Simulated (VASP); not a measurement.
# H22SO10 in VASP: further runs, part 2 of 2

VASP 6.6.1.

### 3 Single point, LDA

File INCAR:

```
SYSTEM = H22SO10
ALGO = Normal ; EDIFF = 1E-6
ENCUT = 520 ; GGA_COMPAT = .False.
ISIF = 2 ; ISMEAR = -1
LASPH = .True. ; LCHARG = .False.
LREAL = Auto ; LWAVE = .False.
NBANDS = 66 ; NELM = 120
PREC = Accurate ; SIGMA = 0.05
```

File KPOINTS:

```
k-points
0
Gamma
  1 1 1
  0 0 0
```

File POSCAR:

```
H22SO10
1.0
    7.1137870000      0.0000000000      0.0000000000
    0.0000000000      7.1137870000      0.0000000000
    0.0000000000      0.0000000000      7.1137870000
O H S
10 22 1
Direct
    0.6717519094      0.3830308667      0.4086290467
   -0.0200455819      0.1323626923      0.2538169895
    0.3233439517      0.5766267671      0.1680117777
    0.2241422185      0.4282669695      0.8204912517
    0.9596857483      0.6663820550      0.9871816516
    0.0398381340      0.7409274413      0.4912432717
    0.5485685754     -0.0731396653      0.5654512849
    0.4532606894      0.5762753369      0.6028012928
    0.2163685812      0.1414014786      0.5473455981
    0.6770795921      0.7164538382      0.2483768491
    0.7000631309      0.5211710725      0.3888927234
    0.7820869531      0.3169900926      0.3699436039
   -0.0429447775      0.1886618196      0.1387587230
   -0.1241111099      0.0416374570      0.2515818930
    0.2595523313      0.5440983825      0.0448425009
    0.2565862599      0.6592831638      0.2396332643
    0.2099303789      0.3047040908      0.7599046752
    0.3164699758      0.5098831326      0.7338707217
    1.0652272833      0.7674112256      0.9633687374
    1.0325020977      0.5614449800      0.9157147944
   -0.0754309906      0.6905182851      0.5348909097
    0.1461668729      0.6642875307      0.5299849433
    0.5943247949     -0.0723946331      0.4289838872
    0.4304880087     -0.0074081498      0.5799864404
    0.4920585899      0.7187451634      0.5887019108
    0.5374212076      0.4783809243      0.5513800174
    0.2262367428      0.1881276457      0.4116372897
    0.1158876418      0.0363941175      0.5350736535
    0.5587600528      0.6613776881      0.1868624967
    0.7941058679      0.6765032464      0.1708794486
    0.4927614504      0.0967979502      0.8940666905
    0.4729970127      0.3108752061      1.0692757599
    0.5718473156      0.1414436502      1.0618535528
```

Potentials or basis: VASP PAW LDA potentials, release 64 (O, H, S).

On the command line:

```console
cat potpaw_LDA.64/O/POTCAR potpaw_LDA.64/H/POTCAR potpaw_LDA.64/S/POTCAR > POTCAR
mpirun -np 1 vasp_gam > vasp.out
```

OUTCAR:

```text
SYSTEM = H22SO10
   EDIFF = 1E-6
   ENCUT = 520
   ISIF = 2
   ISMEAR = -1
   LASPH = .True.
   LREAL = Auto
   NELM = 120
   PREC = Accurate

 ion  position               nearest neighbor table
   1  0.672  0.383  0.409-  12 0.96  11 1.01
   2  0.980  0.132  0.254-  13 0.93  14 0.98
   3  0.323  0.577  0.168-  16 0.91  15 1.01
   4  0.224  0.428  0.820-  17 0.98  18 1.07
   5  0.960  0.666  0.987-  20 1.04  19 1.05
   6  0.040  0.741  0.491-  21 0.95  22 0.97
   7  0.549  0.927  0.565-  24 0.97  23 1.02
   8  0.453  0.576  0.603-  26 0.99  25 1.06
   9  0.216  0.141  0.547-  27 1.02  28 1.04
  10  0.677  0.716  0.248-  29 1.03  30 1.04
  11  0.700  0.521  0.389-   1 1.01
  12  0.782  0.317  0.370-   1 0.96
  13  0.957  0.189  0.139-   2 0.93
  14  0.876  0.042  0.252-   2 0.98
  15  0.260  0.544  0.045-   3 1.01
  16  0.257  0.659  0.240-   3 0.91
[... 14 lines left out ...]
  31  0.493  0.097  0.894-  33 1.36
  32  0.473  0.311  0.069-  33 1.40
  33  0.572  0.141  0.062-  31 1.36  32 1.40

  LATTYP: Found a simple cubic cell.
 ALAT       =     7.1137870000

  Lattice vectors:

 A1 = (   7.1137870000,   0.0000000000,   0.0000000000)
[... 220 lines left out ...]
 Fermi energy:        -1.7213047555

 k-point     1 :       0.0000    0.0000    0.0000
  band No.  band energies     occupation
      1     -22.8979      2.00000
      2     -22.3782      2.00000
      3     -22.1833      2.00000
      4     -22.0590      2.00000
      5     -21.8949      2.00000
      6     -21.5968      2.00000
[... 48 lines left out ...]
     55       5.1913      0.00000
     56       5.3658      0.00000
 [bands above 56 left out]

------------------------ aborting loop because EDIFF is reached ----------------------------------------

  FORCE on cell =-STRESS in cart. coord.  units (eV):
  Direction    XX          YY          ZZ          XY          YZ          ZX
  --------------------------------------------------------------------------------------
  -------------------------------------------------------------------------------------
  Total       -4.9149632     -4.9085152     -2.7613436     -3.8050058     -1.6367173      0.4151634
  in kB      -21.8740038    -21.8453068    -12.2893371    -16.9341473     -7.2841972      1.8476812
  external PRESSURE =     -18.6695493 kB  Pullay stress =       0.0000000 kB

 VOLUME and BASIS-vectors are now :
 -----------------------------------------------------------------------------
  energy-cutoff  :      520.00
  volume of cell :      360.00
      direct lattice vectors                 reciprocal lattice vectors
     7.113787000  0.000000000  0.000000000     0.140572103  0.000000000  0.000000000
     0.000000000  7.113787000  0.000000000     0.000000000  0.140572103  0.000000000
     0.000000000  0.000000000  7.113787000     0.000000000  0.000000000  0.140572103

 POSITION                                       TOTAL-FORCE (eV/Angst)
 -----------------------------------------------------------------------------------
      4.77870      2.72480      2.90690        -0.634029      0.936481      0.427212
      6.97119      0.94160      1.80560        -0.165442     -1.284845      2.340620
      2.30020      4.10200      1.19520         2.519857     -2.721458     -2.947032
      1.59450      3.04660      5.83680        -0.272051      1.115789      0.640958
      6.82700      4.74050      7.02260         3.009345      0.836641     -1.327758
      0.28340      5.27080      3.49460         1.311117      1.488894     -0.922069
[... 25 lines left out ...]
      3.36480      2.21150      0.49281         0.454272     -0.690412      0.040921
      4.06800      1.00620      0.44001        -0.685110      0.851328     -0.037336
 -----------------------------------------------------------------------------------
    total drift:                               -0.010665     -0.002304      0.001602

  FREE ENERGIE OF THE ION-ELECTRON SYSTEM (eV)
  ---------------------------------------------------
  free  energy   TOTEN  =      -165.5981416355 eV

  energy  without entropy=     -165.5981416355  energy(sigma->0) =     -165.59814164
```

stdout:

```text
POSCAR found type information on POSCAR O H S
 POSCAR found :  3 types and      33 ions
 scaLAPACK will be used
 LDA part: xc-table for (Slater(with rela. corr.)+CA(PZ))
 , standard interpolation
 POSCAR, INCAR and KPOINTS ok, starting setup
 FFT: planning ... GRIDC
 FFT: planning ... GRID_SOFT
 FFT: planning ... GRID
 WAVECAR not read
 entering main loop
```

Wall time 20 s (1 thread of AMD EPYC 9R45 (Zen 5), shared host); peak memory 0.25 GiB.

What came out:

```
Free energy            : -165.5981 eV
Pressure               : -1.9 GPa
Largest force          : 4.737 eV/Å
Band gap on the k mesh : 3.40 eV
```

Forces in eV/Å, atoms in the order of the input:
```
O   -0.634  0.936  0.427
O   -0.165 -1.285  2.341
O    2.520 -2.721 -2.947
O   -0.272  1.116  0.641
O    3.009  0.837 -1.328
O    1.311  1.489 -0.922
O    1.563 -1.192 -1.088
O   -1.260  1.639  0.606
O   -0.800 -1.211 -1.153
O    0.793 -0.591 -0.539
H   -0.206 -0.242 -0.834
H    1.308 -0.974 -0.174
H   -0.211  1.747 -2.909
H    0.111 -0.458  0.386
H    0.381 -0.041  0.775
H   -2.485  2.446  2.062
H   -0.042 -0.021 -0.457
H    0.121 -0.764  0.024
H   -2.254 -1.305  0.772
H   -0.858  0.232  0.448
H   -1.138 -0.740  0.652
H    0.195 -0.540  0.366
H   -0.797 -0.098  1.288
H   -1.102  1.133 -0.541
H    0.327 -0.954 -0.017
H    0.226 -0.214 -0.129
H   -0.265 -0.481  1.582
H    1.274  1.202  0.038
H    0.530  0.287  0.357
H   -1.159  0.658  0.211
H    0.212 -0.052  0.057
H    0.454 -0.690  0.041
S   -0.685  0.851 -0.037
```

Caveat: the k points lie up to 0.88 Å⁻¹ apart.

### 4 Single point, LDA

File INCAR:

```
SYSTEM = H22SO10
  ALGO = Normal
  EDIFF = 1E-6
  ENCUT = 520
  GGA = CA
  GGA_COMPAT = .False.
  ISIF = 2
  ISMEAR = -1
  LASPH = .True.
  LCHARG = .True.
  LELF = .True.
  LREAL = Auto
  LVHAR = .True.
  LWAVE = .False.
  NBANDS = 66
  NELM = 120
  PREC = Accurate
  SIGMA = 0.05
```

KPOINTS is that of step 3.

File POSCAR:

```
H22SO10
1.0
    7.1137870000      0.0000000000      0.0000000000
    0.0000000000      7.1137870000      0.0000000000
    0.0000000000      0.0000000000      7.1137870000
O H S
10 22 1
Direct
    0.6827165334      0.3693532010      0.4039901673
   -0.0594619996      0.1347945897      0.2406032118
    0.3531452376      0.5719878877      0.1501450634
    0.2127418209      0.4139005005      0.8397636870
    0.9785364673      0.6494290594      1.0036988738
    0.0583795944      0.7424034484      0.5490324633
    0.5281715632     -0.0718745163      0.5529544250
    0.4381632455      0.5582539933      0.6179690227
    0.2226099826      0.1296496507      0.5064672305
    0.6713161358      0.7552095670      0.2287810979
    0.6622914068      0.4682316184      0.3133773896
    0.7628707466      0.2785998512      0.3346459488
   -0.1070315993      0.1983191231      0.1201750910
   -0.1421043391      0.0183446595      0.2459730661
    0.3257055630      0.5428051191      0.0215356462
    0.2478567323      0.5106141075      0.2183225334
    0.1582420165      0.3200405073      0.7552798531
    0.3114515518      0.4697216827      0.7358387312
    1.0750111017      0.7346719827      1.0216921030
    1.0328535279      0.5309689480      0.9443493318
   -0.0345245085      0.7027621153      0.4521642270
    0.1637383858      0.6731295160      0.4895704637
    0.6142860336     -0.0845962917      0.4408200583
    0.4390488498      0.0232365687      0.5067624319
    0.4783809243      0.6937092719      0.6077494308
    0.5239403429      0.4755132533      0.5454619319
    0.1550369726      0.1341760725      0.3893987830
    0.1763477034      0.0201580396      0.5781449459
    0.5541774023      0.6810296682      0.1959575118
    0.7768998425      0.6968440298      0.1553743456
    0.5948167973      0.0228148523      0.9014045543
    0.4379664446      0.2582590679      0.9523619417
    0.5569888443      0.1487252851      1.0496237799
```

Potentials or basis: VASP PAW LDA potentials, release 64 (O, H, S).

On the command line:

```console
cat potpaw_LDA.64/O/POTCAR potpaw_LDA.64/H/POTCAR potpaw_LDA.64/S/POTCAR > POTCAR
mpirun -np 1 vasp_gam > vasp.out
```

OUTCAR:

```text
SYSTEM = H22SO10
   EDIFF = 1E-6
   ENCUT = 520
   GGA = CA
   ISIF = 2
   ISMEAR = -1
   LASPH = .True.
   LREAL = Auto
   NELM = 120
   PREC = Accurate

 ion  position               nearest neighbor table
   1  0.683  0.369  0.404-  11 0.97  12 0.99
   2  0.941  0.135  0.241-  14 1.02  13 1.03
   3  0.353  0.572  0.150-  15 0.96  16 0.99
   4  0.213  0.414  0.840-  17 0.98  18 1.09
   5  0.979  0.649  0.004-  19 0.92  20 1.02
   6  0.058  0.742  0.549-  22 0.99  21 1.00
   7  0.528  0.928  0.553-  24 0.98  23 1.01
   8  0.438  0.558  0.618-  26 0.99  25 1.01  18 1.38
   9  0.223  0.130  0.506-  27 0.96  28 0.99
  10  0.671  0.755  0.229-  30 1.00  29 1.01
  11  0.662  0.468  0.313-   1 0.97
  12  0.763  0.279  0.335-   1 0.99
  13  0.893  0.198  0.120-   2 1.03
  14  0.858  0.018  0.246-   2 1.02
  15  0.326  0.543  0.022-   3 0.96
  16  0.248  0.511  0.218-   3 0.99
  17  0.158  0.320  0.755-   4 0.98
  18  0.311  0.470  0.736-   4 1.09   8 1.38
  19  0.075  0.735  0.022-   5 0.92
  20  0.033  0.531  0.944-   5 1.02
  21  0.965  0.703  0.452-   6 1.00
  22  0.164  0.673  0.490-   6 0.99
  23  0.614  0.915  0.441-   7 1.01
  24  0.439  0.023  0.507-   7 0.98
  25  0.478  0.694  0.608-   8 1.01
  26  0.524  0.476  0.545-   8 0.99
  27  0.155  0.134  0.389-   9 0.96
  28  0.176  0.020  0.578-   9 0.99
  29  0.554  0.681  0.196-  10 1.01
  30  0.777  0.697  0.155-  10 1.00
  31  0.595  0.023  0.901-  33 1.41
  32  0.438  0.258  0.952-  33 1.34
  33  0.557  0.149  0.050-  32 1.34  31 1.41

  LATTYP: Found a simple cubic cell.
 ALAT       =     7.1137870000

  Lattice vectors:

 A1 = (   7.1137870000,   0.0000000000,   0.0000000000)
 A2 = (   0.0000000000,   7.1137870000,   0.0000000000)
 A3 = (   0.0000000000,   0.0000000000,   7.1137870000)

Analysis of symmetry for initial positions (statically):
=====================================================================
 Subroutine PRICEL returns:
 Original cell was already a primitive cell.

 Routine SETGRP: Setting up the symmetry group for a
 simple cubic supercell.

 Subroutine GETGRP returns: Found  1 space group operations
 (whereof  1 operations were pure point group operations)
 out of a pool of 48 trial point group operations.

The static configuration has the point symmetry C_1 .

Analysis of symmetry for dynamics (positions and initial velocities):
=====================================================================
 Subroutine PRICEL returns:
 Original cell was already a primitive cell.

 Routine SETGRP: Setting up the symmetry group for a
 simple cubic supercell.

 Subroutine GETGRP returns: Found  1 space group operations
 (whereof  1 operations were pure point group operations)
 out of a pool of 48 trial point group operations.

The dynamic configuration has the point symmetry C_1 .

 Subroutine INISYM returns: Found  1 space group operations
 (whereof  1 operations are pure point group operations),
 and found     1 'primitive' translations

----------------------------------------------------------------------------------------

[... 102 lines left out ...]
     0.000000000  0.000000000  0.000000000

 Subroutine IBZKPT returns following result:
 ===========================================

 Found      1 irreducible k-points:

 Following reciprocal coordinates:
            Coordinates               Weight
  0.000000  0.000000  0.000000      1.000000
   k-points           NKPTS =      1   k-points in BZ     NKDIM =      1   number of bands    NBANDS=     66
   number of dos      NEDOS =    301   number of ions     NIONS =     33
   total plane-waves  NPLWV = 157464
   dimension x,y,z NGX =    54 NGY =   54 NGZ =   54
   dimension x,y,z NGXF=   108 NGYF=  108 NGZF=  108
   ions per type =              10  22   1
   NGX,Y,Z   is equivalent  to a cutoff of  12.62, 12.62, 12.62 a.u.
   NGXF,Y,Z  is equivalent  to a cutoff of  25.24, 25.24, 25.24 a.u.
 SYSTEM =  H22SO10
   PREC   = accura    normal or accurate (medium, high low for compatibility)
   ISTART =      0    job   : 0-new  1-cont  2-samecut
   ICHARG =      2    charge: 1-file 2-atom 10-const
   ISPIN  =      1    spin polarized calculation?
   LNONCOLLINEAR =      F non collinear calculations
   LSORBIT =      F    spin-orbit coupling
   LASPH  =      T    aspherical Exc in radial PAW
   ENCUT  =  520.0 eV  38.22 Ry    6.18 a.u.  13.23 13.23 13.23*2*pi/ulx,y,z
   NELM   =    120;   NELMIN=  2; NELMDL= -5     # of ELM steps
   EDIFF  = 0.1E-05   stopping-criterion for ELM
   LREAL  =      T    real-space projection
   EDIFFG = 0.1E-04   stopping-criterion for IOM
   NSW    =      0    number of steps for IOM
   IBRION =     -1    ionic relax: 0-MD 1-quasi-New 2-CG
   NFREE  =      0    steps in history (QN), initial steepest desc. (CG)
   ISIF   =      2    stress and relaxation
   ISYM   =      2    0-nonsym 1-usesym 2-fastsym
   POTIM  = 0.5000    time-step for ionic-motion
   TEBEG  =    0.0;   TEEND  =   0.0 temperature during run
   PSTRESS=    0.0 pullay stress
   NELECT =      88.0000    total number of electrons
   NUPDOWN=      -1.0000    fix difference up-down
   EMIN   =  10.00;   EMAX   =-10.00  energy-range for DOS
   EFERMI =   0.00;   METHOD = LEGACY
   ISMEAR =    -1;   SIGMA  =   0.05  broadening in eV -4-tet -1-fermi 0-gaus
   EFERMI_NEDOS =   21; number of points for ismear=-14 and -15
   IALGO  =     38    algorithm
   IMIX   =      4    mixing-type and parameters
     AMIX     =   0.40;   BMIX     =  1.00
     AMIX_MAG =   1.60;   BMIX_MAG =  1.00
  volume/ion in A,a.u.               =      10.91        73.62
  Fermi-wavevector in a.u.,A,eV,Ry     =   1.023611  1.934344 14.255900  1.047779
  Thomas-Fermi vector in A             =   2.157354
   LORBIT       =      0    0 simple, 1 ext, 2 COOP (PROOUT), +10 PAW based schemes
   GGA     = CA    functional components
   LHFCALC =     F    Hartree Fock is set to
   AEXX    =    0.0000 exact exchange contribution
   IVDW    =     0    specifies the selected vdW correction
   LEPSILON=     F    determine dielectric tensor
   LRPA    =     F    only Hartree local field effects (RPA)
 non-spin polarized calculation
  energy-cutoff  :      520.00
  volume of cell :      360.00
 maximum number of plane-waves:      4886
 NGX is ok and might be reduce to    54
   NGX = 27   NGY = 27   NGZ = 27

 number of electron      88.0000002 magnetization

 Free energy of the ion-electron system (eV)
  ---------------------------------------------------
  ext. energy  EPLUGINS =         0.00000000
  ---------------------------------------------------
  free energy    TOTEN  =      -165.87431489 eV

  energy without entropy =     -165.87431489  energy(sigma->0) =     -165.87431489

 E-fermi :  -1.7673     XC(G=0):  -7.1987

 val. band max:       -3.0114603223   @ k =   0.0000   0.0000   0.0000
 cond. band min:       0.4234979766   @ k =   0.0000   0.0000   0.0000
 fundamental gap:      3.4349582989
 Fermi energy:        -1.7672588843

 k-point     1 :       0.0000    0.0000    0.0000
  band No.  band energies     occupation
      1     -22.7565      2.00000
      2     -22.6098      2.00000
      3     -22.1554      2.00000
      4     -22.0201      2.00000
      5     -21.8744      2.00000
      6     -21.8264      2.00000
[... 48 lines left out ...]
     55       5.4153      0.00000
     56       5.4807      0.00000
 [bands above 56 left out]

------------------------ aborting loop because EDIFF is reached ----------------------------------------

  FORCE on cell =-STRESS in cart. coord.  units (eV):
  Direction    XX          YY          ZZ          XY          YZ          ZX
  --------------------------------------------------------------------------------------
  -------------------------------------------------------------------------------------
  Total       -1.0413962     -3.5817836     -2.7471166     -0.9484755     -1.1041072      2.6598586
  in kB       -4.6347254    -15.9406988    -12.2260201     -4.2211823     -4.9138202     11.8376791
  external PRESSURE =     -10.9338148 kB  Pullay stress =       0.0000000 kB

 VOLUME and BASIS-vectors are now :
 -----------------------------------------------------------------------------
  energy-cutoff  :      520.00
  volume of cell :      360.00
      direct lattice vectors                 reciprocal lattice vectors
     7.113787000  0.000000000  0.000000000     0.140572103  0.000000000  0.000000000
     0.000000000  7.113787000  0.000000000     0.000000000  0.140572103  0.000000000
     0.000000000  0.000000000  7.113787000     0.000000000  0.000000000  0.140572103

 POSITION                                       TOTAL-FORCE (eV/Angst)
 -----------------------------------------------------------------------------------
      4.85670      2.62750      2.87390        -0.041074     -0.125696      0.404850
      6.69079      0.95890      1.71160        -1.254816     -0.327432     -1.134615
      2.51220      4.06900      1.06810        -0.173789      0.134965      1.739494
      1.51340      2.94440      5.97390         0.556167     -0.130852     -0.732943
      6.96110      4.61990      0.02631        -2.829354     -2.531567      0.129477
      0.41530      5.28130      3.90570         0.050065     -0.671132     -1.565871
[... 25 lines left out ...]
      3.11560      1.83720      6.77490        -0.330857      0.298786     -0.481496
      3.96230      1.05800      0.35301         0.541148     -1.112777     -0.518220
 -----------------------------------------------------------------------------------
    total drift:                                0.002357      0.009618      0.007598

  FREE ENERGIE OF THE ION-ELECTRON SYSTEM (eV)
  ---------------------------------------------------
  free  energy   TOTEN  =      -165.8743148939 eV

  energy  without entropy=     -165.8743148939  energy(sigma->0) =     -165.87431489
```

Run time: 23 s. Hardware: 1 thread of AMD EPYC 9R45 (Zen 5), shared host; peak memory 0.25 GiB.

What came out:

```yaml
Free_energy: -165.8743 eV
Pressure: -1.1 GPa
Largest_force: 3.799 eV/Å
Band_gap_on_the_k_mesh: 3.44 eV
```

Forces on the atoms (eV/Å):
```
O   -0.041 -0.126  0.405
O   -1.255 -0.327 -1.135
O   -0.174  0.135  1.739
O    0.556 -0.131 -0.733
O   -2.829 -2.532  0.129
O    0.050 -0.671 -1.566
O    1.350 -0.659 -0.722
O   -0.252  0.157 -0.218
O    0.904  0.191  1.580
O    0.513 -0.582 -0.049
H   -0.137  0.780 -0.497
H    0.194 -0.257  0.512
H    0.434 -0.799  1.034
H    0.723  0.799 -0.087
H   -0.291 -0.585 -1.435
H    0.736  0.332 -0.204
H   -0.284 -0.498 -0.029
H   -0.273  0.539  0.710
H    2.321  1.785  0.257
H    0.237  1.039 -0.107
H   -0.481  0.537  0.776
H    0.555  0.351  0.899
H   -0.527 -0.500  0.773
H   -0.866  0.483  0.141
H   -0.072  0.216 -0.129
H    0.367 -0.250 -0.012
H   -0.959 -0.147 -0.947
H   -0.309 -0.121 -0.542
H   -0.030  0.585  0.104
H    0.019  0.267 -0.272
H   -0.390  0.805  0.621
H   -0.331  0.299 -0.481
S    0.541 -1.113 -0.518
```

Caveat: the k points lie up to 0.88 Å⁻¹ apart.
